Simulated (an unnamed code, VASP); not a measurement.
# Two plane-wave programs on Ga2BSb3

The input INCAR:

```
SYSTEM = Ga2BSb3
ALGO = Normal
EDIFF = 1E-7
EDIFFG = -0.04
ENCUT = 600
GGA = PE
IBRION = 2
ISIF = 3
ISMEAR = 0
LASPH = .TRUE.
LCHARG = .FALSE.
LREAL = .FALSE.
LWAVE = .FALSE.
NELM = 100
NSW = 90
PREC = Accurate
SIGMA = 0.1
```

The input KPOINTS:

```
k-points
0
G
  3 3 4
  0 0 0
```

File POSCAR:

```
Ga2BSb3
1.0
    6.4145664300      0.0000000000      0.0000000000
   -3.2072832200      5.5551774900      0.0000000000
    0.0000000000      0.0000000000      4.2678211700
Ga B Sb
2 1 3
Direct
    0.3333333300      0.6666666700      0.5000000000
    0.6666666700      0.3333333300      0.5000000000
    0.0000000000      0.0000000000      0.5000000000
    0.5000000000      0.0000000000      0.5000000000
    0.0000000000      0.5000000000      0.5000000000
    0.5000000000      0.5000000000      0.5000000000
```

Input for the unnamed code:

```yaml
crystal:
  lattice:
    - [6.41456643, 0.0, 0.0]
    - [-3.20728322, 5.55517749, 0.0]
    - [0.0, 0.0, 4.26782117]
  atoms:
    - { symbol: Ga, position: [0.33333333, 0.66666667, 0.5] }
    - { symbol: Ga, position: [0.66666667, 0.33333333, 0.5] }
    - { symbol: B, position: [0.0, 0.0, 0.5] }
    - { symbol: Sb, position: [0.5, 0.0, 0.5] }
    - { symbol: Sb, position: [0.0, 0.5, 0.5] }
    - { symbol: Sb, position: [0.5, 0.5, 0.5] }
basis:
  ecutwfc: 420
kpoints:
  mp_grid: { grid: [3, 3, 4] }
hamiltonian:
  xc: pbe
scf:
  occupations: { method: gaussian, width: 0.1 }
  lower_state_search: "off"
output:
  forces: true
  stress: true
  eigenvalues: true
relax:
  adjacent_minimum: "off"
  f_tol: 0.04
  max_steps: 70
  cell: { stress_tol: 0.4 }
```

Alike in both runs: task relaxation of cell and atoms; functional PBE; k mesh 3 × 3 × 4; occupations gaussian, width 0.1 eV; no spin polarisation.

|  | VASP | unnamed code |
| --- | --- | --- |
| version | VASP 6.6.1 | unnamed code |
| potentials or method | VASP PAW PBE potentials, release 64 (Ga_d, B, Sb), cutoff 600 eV | scalar-relativistic, plane waves, PAW |
| valence electrons in the cell | 44 | 74 |

The unnamed code gave:

* gap on the k mesh at the Fermi level, each at its own relaxed structure (eV): none
* relaxed volume (Å³/atom): 38.79
* relaxed cell length with the largest relative difference (Å): 10.055

**Question.** Estimate VASP's values.

**Answer.** gap on the k mesh at the Fermi level, each at its own relaxed structure (eV): none; relaxed volume (Å³/atom): 37.80; relaxed cell length with the largest relative difference (Å): 9.913.

A gap of «none» marks a metal or a gap that the smearing closes. VASP's potentials hold 44 valence electrons a cell and the unnamed code's 74, so a difference there can come from the potentials and not from the codes.

The k mesh is coarse, so the values compare programs but aren't converged. Spin-orbit coupling is off throughout. Noted on VASP's run: the volume moved by over 15 %.

Time and hardware:

- unnamed code: 222 s of wall time on 1 thread of an Intel Xeon at 2.7 GHz, started by `dft run input.yaml --threads 1 --pin off --max-ram 2560MiB --backend cpu --events-out ev --progress --plain --runs-dir out`.

Each run was timed once on a host shared with other jobs, which can slow it. The unnamed code's time covers its whole relaxation, of 27 steps. The unnamed code was a development build.
